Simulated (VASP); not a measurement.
# RbCd (Pm-3m) in VASP: a series of runs

RbCd is run at these levels: PBE; tasks: relaxation of cell and atoms, single point.

All numbers are computed with VASP 6.6.1; they aren't measurements. Logs are shortened: lines on timing, memory, paths and dates and some standing lists are left out, and cuts for length are marked.

**1. The cell of the first run**

The structure is cubic, space group Pm-3m (No. 221). Conventional cell: a = 4.065 Å, b = 4.065 Å, c = 4.065 Å, α = 90.00°, β = 90.00°, γ = 90.00°. Within 4.6 Å of Rb (site symmetry m-3m) lie 8 Cd at 3.52 Å and 6 Rb at 4.07 Å. Within 4.6 Å of Cd (site symmetry m-3m) lie 8 Rb at 3.52 Å and 6 Cd at 4.07 Å.

The cell was generated, and may not be a known phase.

**2. Relaxation of cell and atoms, PBE**

File INCAR:

```
  PREC = Accurate
  ENCUT = 600
  EDIFF = 1E-6
  ISMEAR = 0
  SIGMA = 0.1
  LREAL = F
  LASPH = T
  NELM = 100
  ALGO = Normal
  ISIF = 3
  LWAVE = F
  LCHARG = F
  GGA = PE
  IBRION = 2
  NSW = 90
  EDIFFG = -0.04
```

File KPOINTS:

```
regular mesh
0
Gamma
  4 4 4
```

File POSCAR:

```
RbCd
1.0
    4.0652795900      0.0000000000      0.0000000000
    0.0000000000      4.0652795900      0.0000000000
    0.0000000000      0.0000000000      4.0652795900
Rb Cd
1 1
Direct
    0.5000000000      0.5000000000      0.5000000000
    0.0000000000      0.0000000000      0.0000000000
```

Potentials or basis: VASP PAW PBE potentials, release 64 (Rb_sv, Cd).

Launch:

```sh
$ cat potpaw_PBE.64/Rb_sv/POTCAR potpaw_PBE.64/Cd/POTCAR > POTCAR
$ mpirun -np 1 vasp_std > vasp.out
```

OUTCAR:

```text
PREC = Accurate
   ENCUT = 600
   EDIFF = 1E-6
   ISMEAR = 0
   LREAL = F
   LASPH = T
   NELM = 100
   ISIF = 3
   GGA = PE
   IBRION = 2
   NSW = 90
   EDIFFG = -0.04

 ion  position               nearest neighbor table
   1  0.500  0.500  0.500-   2 3.52   2 3.52   2 3.52   2 3.52   2 3.52   2 3.52   2 3.52   2 3.52

   2  0.000  0.000  0.000-   1 3.52   1 3.52   1 3.52   1 3.52   1 3.52   1 3.52   1 3.52   1 3.52

  LATTYP: Found a simple cubic cell.
 ALAT       =     4.0652795900

  Lattice vectors:

 A1 = (   4.0652795900,   0.0000000000,   0.0000000000)
 A2 = (   0.0000000000,   4.0652795900,   0.0000000000)
 A3 = (   0.0000000000,   0.0000000000,   4.0652795900)

Analysis of symmetry for initial positions (statically):
=====================================================================
 Subroutine PRICEL returns:
 Original cell was already a primitive cell.

 Routine SETGRP: Setting up the symmetry group for a
 simple cubic supercell.

 Subroutine GETGRP returns: Found 48 space group operations
 (whereof 48 operations were pure point group operations)
 out of a pool of 48 trial point group operations.

The static configuration has the point symmetry O_h .

Analysis of symmetry for dynamics (positions and initial velocities):
=====================================================================
 Subroutine PRICEL returns:
 Original cell was already a primitive cell.

 Routine SETGRP: Setting up the symmetry group for a
 simple cubic supercell.

 Subroutine GETGRP returns: Found 48 space group operations
 (whereof 48 operations were pure point group operations)
 out of a pool of 48 trial point group operations.

The dynamic configuration has the point symmetry O_h .

 Subroutine INISYM returns: Found 48 space group operations
 (whereof 48 operations are pure point group operations),
 and found     1 'primitive' translations

----------------------------------------------------------------------------------------

                                     Primitive cell

  volume of cell :      67.1848

  direct lattice vectors                    reciprocal lattice vectors
     4.065279590  0.000000000  0.000000000     0.245985541  0.000000000  0.000000000
     0.000000000  4.065279590  0.000000000     0.000000000  0.245985541  0.000000000
     0.000000000  0.000000000  4.065279590     0.000000000  0.000000000  0.245985541

  length of vectors
     4.065279590  4.065279590  4.065279590     0.245985541  0.245985541  0.245985541

[... 59 lines left out ...]
   ISPIN  =      1    spin polarized calculation?
   LNONCOLLINEAR =      F non collinear calculations
   LSORBIT =      F    spin-orbit coupling
   LASPH  =      T    aspherical Exc in radial PAW
   ENCUT  =  600.0 eV  44.10 Ry    6.64 a.u.   8.12  8.12  8.12*2*pi/ulx,y,z
   NELM   =    100;   NELMIN=  2; NELMDL= -5     # of ELM steps
   EDIFF  = 0.1E-05   stopping-criterion for ELM
   LREAL  =      F    real-space projection
   EDIFFG = -.4E-01   stopping-criterion for IOM
   NSW    =     90    number of steps for IOM
   IBRION =      2    ionic relax: 0-MD 1-quasi-New 2-CG
   NFREE  =      1    steps in history (QN), initial steepest desc. (CG)
   ISIF   =      3    stress and relaxation
   ISYM   =      2    0-nonsym 1-usesym 2-fastsym
   POTIM  = 0.5000    time-step for ionic-motion
   TEBEG  =    0.0;   TEEND  =   0.0 temperature during run
   PSTRESS=    0.0 pullay stress
   NELECT =      21.0000    total number of electrons
   NUPDOWN=      -1.0000    fix difference up-down
   EMIN   =  10.00;   EMAX   =-10.00  energy-range for DOS
   EFERMI =   0.00;   METHOD = LEGACY
   ISMEAR =     0;   SIGMA  =   0.10  broadening in eV -4-tet -1-fermi 0-gaus
   EFERMI_NEDOS =   21; number of points for ismear=-14 and -15
   IALGO  =     38    algorithm
   IMIX   =      4    mixing-type and parameters
     AMIX     =   0.40;   BMIX     =  1.00
     AMIX_MAG =   1.60;   BMIX_MAG =  1.00
  volume/ion in A,a.u.               =      33.59       226.69
  Fermi-wavevector in a.u.,A,eV,Ry     =   1.111026  2.099534 16.794739  1.234379
  Thomas-Fermi vector in A             =   2.247584
   LORBIT       =      0    0 simple, 1 ext, 2 COOP (PROOUT), +10 PAW based schemes
   GGA     = PE    functional components
   LHFCALC =     F    Hartree Fock is set to
   AEXX    =    0.0000 exact exchange contribution
   IVDW    =     0    specifies the selected vdW correction
   LEPSILON=     F    determine dielectric tensor
   LRPA    =     F    only Hartree local field effects (RPA)
 conjugate gradient relaxation of ions
 non-spin polarized calculation
 Gauss-broadening in eV      SIGMA  =   0.10
  energy-cutoff  :      600.00
  volume of cell :       67.18
 maximum number of plane-waves:      2272
   NGX = 17   NGY = 17   NGZ = 17

--------------------------------------- Ionic step        1  -------------------------------------------

 number of electron      20.9999989 magnetization

 Free energy of the ion-electron system (eV)
  ---------------------------------------------------
  ext. energy  EPLUGINS =         0.00000000
  ---------------------------------------------------
  free energy    TOTEN  =        -1.42424153 eV

  energy without entropy =       -1.41761633  energy(sigma->0) =       -1.42092893

------------------------ aborting loop because EDIFF is reached ----------------------------------------

  FORCE on cell =-STRESS in cart. coord.  units (eV):
  Direction    XX          YY          ZZ          XY          YZ          ZX
  --------------------------------------------------------------------------------------
  -------------------------------------------------------------------------------------
  Total        1.9834911      1.9834911      1.9834911      0.0000000      0.0000000     -0.0000000
  in kB       47.3009197     47.3009197     47.3009197      0.0000000      0.0000000     -0.0000000
  external PRESSURE =      47.3009197 kB  Pullay stress =       0.0000000 kB
[... 95 lines left out ...]
--------------------------------------- Ionic step        4  -------------------------------------------

 number of electron      21.0000010 magnetization

 Free energy of the ion-electron system (eV)
  ---------------------------------------------------
  ext. energy  EPLUGINS =         0.00000000
  ---------------------------------------------------
  free energy    TOTEN  =        -1.67998743 eV

  energy without entropy =       -1.67127677  energy(sigma->0) =       -1.67563210

 E-fermi :   1.0817     XC(G=0):  -7.5462

 val. band max:        0.9969566861   @ k =   0.5000   0.5000   0.5000
 cond. band min:       1.1427977383   @ k =   0.5000   0.5000   0.2500
 fundamental gap:      0.1458410521
 Fermi energy:         1.0817288657

 k-point     1 :       0.0000    0.0000    0.0000
  band No.  band energies     occupation
      1     -27.2588      2.00000
      2     -11.3102      2.00000
      3     -11.3102      2.00000
      4     -11.3102      2.00000
      5      -7.9963      2.00000
      6      -7.9963      2.00000
      7      -7.9412      2.00000
      8      -7.9412      2.00000
      9      -7.9412      2.00000
     10      -3.8131      2.00000
     11       3.5210      0.00000
     12       3.5210      0.00000
     13       4.2214      0.00000
     14       4.2214      0.00000
[... 180 lines left out ...]
  FREE ENERGIE OF THE ION-ELECTRON SYSTEM (eV)
  ---------------------------------------------------
  free  energy   TOTEN  =        -1.6799874326 eV

  energy  without entropy=       -1.6712767660  energy(sigma->0) =       -1.67563210

 reached required accuracy - stopping structural energy minimisation
```

OSZICAR:

```text
N       E                     dE             d eps       ncg     rms          rms(c)
DAV:   1     0.146360535352E+03    0.14636E+03   -0.10881E+04   280   0.146E+03
DAV:   2     0.688515251047E+01   -0.13948E+03   -0.13627E+03   310   0.324E+02
DAV:   3    -0.134912886806E+01   -0.82343E+01   -0.82212E+01   468   0.793E+01
[... 37 lines left out ...]
DAV:   6    -0.167994204666E+01   -0.33156E-04   -0.17275E-04   298   0.991E-02    0.158E-01
DAV:   7    -0.167999864637E+01   -0.56600E-04   -0.51315E-04   304   0.194E-01    0.789E-02
DAV:   8    -0.167998633041E+01    0.12316E-04   -0.46491E-05   286   0.544E-02    0.254E-02
DAV:   9    -0.167998727441E+01   -0.94400E-06   -0.10505E-05   450   0.207E-02    0.589E-03
DAV:  10    -0.167998743261E+01   -0.15819E-06   -0.90369E-07   200   0.715E-03
   4 F= -.16799874E+01 E0= -.16756321E+01  d E =-.255746E+00
```

CONTCAR:

```text
RbCd
   1.00000000000000
     4.4659251595984886    0.0000000000000000   -0.0000000000000000
     0.0000000000000000    4.4659251595984886    0.0000000000000000
    -0.0000000000000000    0.0000000000000000    4.4659251595984886
  Rb              Cd
     1     1
Direct
     0.5000000000000000    0.5000000000000000    0.5000000000000000
     0.0000000000000000    0.0000000000000000    0.0000000000000000

  0.00000000E+00  0.00000000E+00  0.00000000E+00
  0.00000000E+00  0.00000000E+00  0.00000000E+00
```

It took 50 s on 1 thread of Intel Xeon Platinum 8375C at 2.90GHz (Ice Lake), shared host; peak memory 0.18 GiB.

What came out:

- Free energy: -1.6800 eV
- Relaxed volume: 44.54 Å³/atom
- Relaxed cell: a = 4.466 Å, b = 4.466 Å, c = 4.466 Å, α = 90.00°, β = 90.00°, γ = 90.00°
- Space group after relaxing (to 0.1 Å): Pm-3m (No. 221)
- Energy gained by relaxing: 127.9 meV/atom
- Ionic steps: 4
- Pressure after relaxing: 0.1 GPa
- Band gap on the k mesh: zero (an odd number of electrons rules out a gap without spin polarisation)

The path:
| step | energy change (eV) | largest force (eV/Å) | pressure (GPa) | volume (Å³) |
| --- | --- | --- | --- | --- |
| 1 | 0.0000 | 0.0000 | 4.73 | 67.18 |
| 2 | -0.1949 | 0.0000 | 1.77 | 77.30 |
| 3 | -0.2499 | 0.0000 | 0.46 | 85.58 |
| 4 | -0.2557 | 0.0000 | 0.09 | 89.07 |

Final structure:
```
Rb Cd
1.0
     4.46593    0.00000    0.00000
     0.00000    4.46593    0.00000
     0.00000    0.00000    4.46593
Rb Cd
1 1
Direct
  0.50000 0.50000 0.50000
  0.00000 0.00000 0.00000
```

Caveat: the k points lie up to 0.35 Å⁻¹ apart in the final cell, too coarse for converged energies and pressures of a metal; the volume moved by over 15 % at a fixed basis, so the end points are rough.

**3. Single point, PBE**

This run uses another cell than the first one, of 47.09 Å³/atom.

File INCAR:

```
SYSTEM = RbCd
PREC = Accurate ; ENCUT = 520
EDIFF = 1E-6 ; ISMEAR = 0
SIGMA = 0.1 ; LREAL = .FALSE.
LASPH = .TRUE. ; NELM = 80
ALGO = Fast ; ISIF = 2
LWAVE = .FALSE. ; LCHARG = .FALSE.
GGA = PE ; NBANDS = 18
```

File KPOINTS:

```
Automatic mesh
0
G
  12 12 12
  0 0 0
```

File POSCAR:

```
RbCd
1.0
    4.5496686870      0.0000000000      0.0000000000
    0.0000000000      4.5496686870      0.0000000000
    0.0000000000      0.0000000000      4.5496686870
Rb Cd
1 1
Direct
    0.5000000000      0.5000000000      0.5000000000
    0.0000000000      0.0000000000      0.0000000000
```

Potentials or basis: VASP PAW PBE potentials, release 64 (Rb_sv, Cd).

Launch:

```sh
$ cat potpaw_PBE.64/Rb_sv/POTCAR potpaw_PBE.64/Cd/POTCAR > POTCAR
$ mpirun -np 1 vasp_std > vasp.out
```

OUTCAR:

```text
SYSTEM = RbCd
   PREC = Accurate
   ENCUT = 520
   EDIFF = 1E-6
   ISMEAR = 0
   LREAL = .FALSE.
   LASPH = .TRUE.
   NELM = 80
   ISIF = 2
   GGA = PE

 ion  position               nearest neighbor table
   1  0.500  0.500  0.500-   2 3.94   2 3.94   2 3.94   2 3.94   2 3.94   2 3.94   2 3.94   2 3.94

   2  0.000  0.000  0.000-   1 3.94   1 3.94   1 3.94   1 3.94   1 3.94   1 3.94   1 3.94   1 3.94

  LATTYP: Found a simple cubic cell.
 ALAT       =     4.5496686870

  Lattice vectors:

 A1 = (   4.5496686870,   0.0000000000,   0.0000000000)
 A2 = (   0.0000000000,   4.5496686870,   0.0000000000)
 A3 = (   0.0000000000,   0.0000000000,   4.5496686870)

Analysis of symmetry for initial positions (statically):
=====================================================================
 Subroutine PRICEL returns:
 Original cell was already a primitive cell.

 Routine SETGRP: Setting up the symmetry group for a
 simple cubic supercell.

 Subroutine GETGRP returns: Found 48 space group operations
 (whereof 48 operations were pure point group operations)
 out of a pool of 48 trial point group operations.

The static configuration has the point symmetry O_h .

[... 160 lines left out ...]
  energy without entropy =       -1.61936079  energy(sigma->0) =       -1.62365065

 E-fermi :   0.8025     XC(G=0):  -7.3424

 val. band max:        0.7750881356   @ k =   0.3333   0.2500   0.0833
 cond. band min:       0.8317660341   @ k =   0.5000   0.3333   0.3333
 fundamental gap:      0.0566778985
 Fermi energy:         0.8024777474

 k-point     1 :       0.0000    0.0000    0.0000
  band No.  band energies     occupation
      1     -27.4757      2.00000
      2     -11.5306      2.00000
      3     -11.5306      2.00000
      4     -11.5306      2.00000
      5      -8.1362      2.00000
      6      -8.1362      2.00000
[... 481 lines left out ...]
      5      -8.1215      2.00000
      6      -8.1108      2.00000
[... 10 lines left out ...]
     17       6.9615      0.00000
     18       7.0078      0.00000

 [... further k-points ...]

------------------------ aborting loop because EDIFF is reached ----------------------------------------

  FORCE on cell =-STRESS in cart. coord.  units (eV):
  Direction    XX          YY          ZZ          XY          YZ          ZX
  --------------------------------------------------------------------------------------
  -------------------------------------------------------------------------------------
  Total        0.0297275      0.0297275      0.0297275     -0.0000000     -0.0000000      0.0000000
  in kB        0.5057429      0.5057429      0.5057429     -0.0000000     -0.0000000      0.0000000
  external PRESSURE =       0.5057429 kB  Pullay stress =       0.0000000 kB

 VOLUME and BASIS-vectors are now :
 -----------------------------------------------------------------------------
  energy-cutoff  :      520.00
  volume of cell :       94.18
      direct lattice vectors                 reciprocal lattice vectors
     4.549668687  0.000000000  0.000000000     0.219796224  0.000000000  0.000000000
     0.000000000  4.549668687  0.000000000     0.000000000  0.219796224  0.000000000
     0.000000000  0.000000000  4.549668687     0.000000000  0.000000000  0.219796224

 POSITION                                       TOTAL-FORCE (eV/Angst)
 -----------------------------------------------------------------------------------
      2.27483      2.27483      2.27483         0.000000      0.000000      0.000000
      0.00000      0.00000      0.00000         0.000000      0.000000      0.000000
 -----------------------------------------------------------------------------------
    total drift:                                0.000000      0.000000      0.000000

  FREE ENERGIE OF THE ION-ELECTRON SYSTEM (eV)
  ---------------------------------------------------
  free  energy   TOTEN  =        -1.6279404981 eV

  energy  without entropy=       -1.6193607946  energy(sigma->0) =       -1.62365065
```

OSZICAR:

```text
N       E                     dE             d eps       ncg     rms          rms(c)
DAV:   1     0.128063007689E+03    0.12806E+03   -0.93620E+03  3032   0.970E+02
DAV:   2     0.581655645052E+01   -0.12225E+03   -0.11873E+03  3256   0.247E+02
DAV:   3    -0.149669313191E+01   -0.73132E+01   -0.72594E+01  5024   0.563E+01
DAV:   4    -0.164127394803E+01   -0.14458E+00   -0.14441E+00  3724   0.510E+00
DAV:   5    -0.164365611997E+01   -0.23822E-02   -0.23818E-02  4478   0.497E-01    0.230E+00
RMM:   6    -0.162689401190E+01    0.16762E-01   -0.55015E-02  3205   0.160E+00    0.137E+00
RMM:   7    -0.162723708055E+01   -0.34307E-03   -0.10287E-02  3353   0.542E-01    0.562E-01
RMM:   8    -0.162785234413E+01   -0.61526E-03   -0.19988E-03  3519   0.416E-01    0.731E-02
RMM:   9    -0.162794670414E+01   -0.94360E-04   -0.57739E-04  3804   0.160E-01    0.528E-02
RMM:  10    -0.162793837833E+01    0.83258E-05   -0.17828E-04  3781   0.111E-01    0.652E-03
RMM:  11    -0.162793997140E+01   -0.15931E-05   -0.20052E-05  4210   0.188E-02    0.417E-03
RMM:  12    -0.162794049807E+01   -0.52667E-06   -0.75071E-06  3747   0.111E-02
   1 F= -.16279405E+01 E0= -.16236506E+01  d E =-.857970E-02
```

stdout:

```text
POSCAR found type information on POSCAR RbCd
 POSCAR found :  2 types and       2 ions
 scaLAPACK will be used
 LDA part: xc-table for (Slater+PW92), standard interpolation
 POSCAR, INCAR and KPOINTS ok, starting setup
 FFT: planning ... GRIDC
 FFT: planning ... GRID_SOFT
 FFT: planning ... GRID
 WAVECAR not read
 entering main loop
```

Run time: 2.1 min. Hardware: 1 thread of Intel Xeon Platinum 8375C at 2.90GHz (Ice Lake), shared host; peak memory 0.3 GiB.

Results:

- Free energy: -1.6279 eV
- Pressure: 0.1 GPa
- Band gap on the k mesh: zero (an odd number of electrons rules out a gap without spin polarisation)

The gap in the log of VASP goes by the Fermi energy; the results here count the filled bands.